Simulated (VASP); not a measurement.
**Sc: single point with PBE**

Crystal: Sc.

```
CELL_PARAMETERS angstrom
0.00000 3.17747 3.17747
3.17747 0.00000 3.17747
3.17747 3.17747 0.00000
ATOMIC_POSITIONS crystal
Sc 0.87500 0.87500 0.87500
Sc 0.12500 0.12500 0.12500
```

This isn't the form of Sc at room conditions, which is hcp.

```json
{
  "Program": "VASP 6.6.1",
  "Task": "single point",
  "Functional": "PBE",
  "Potentials or basis": "VASP PAW PBE potentials, release 64 (Sc_sv)",
  "Cutoff": "520 eV",
  "k mesh": "12 × 12 × 12",
  "Occupations": "fermi-dirac, width 0.08 eV",
  "Spin": "no spin polarisation"
}
```

```yaml
Pressure: 0.9 GPa
Band_gap_on_the_k_mesh: zero (bands 11 and 12 overlap by 0.65 eV)
```

Levels at points of the mesh, in eV from the Fermi level:
| k point | band 8 | band 9 | band 10 | band 11 | band 12 | band 13 | band 14 | band 15 |
| --- | --- | --- | --- | --- | --- | --- | --- | --- |
| (0.00, 0.00, 0.00) | -28.19 | -4.16 | -0.02 | -0.02 | 0.26 | 0.26 | 0.26 | 1.70 |
| (0.50, 0.00, 0.00) | -28.13 | -1.80 | -1.02 | -0.06 | -0.06 | 0.37 | 0.37 | 0.50 |
| (0.50, 0.50, 0.00) | -28.08 | -1.12 | -1.12 | -0.09 | -0.09 | 0.49 | 0.49 | 1.74 |

Run time: 2.5 min on 1 thread of Oxide Virtual Turin-like Processor (shared host), peak memory 0.2 GiB.
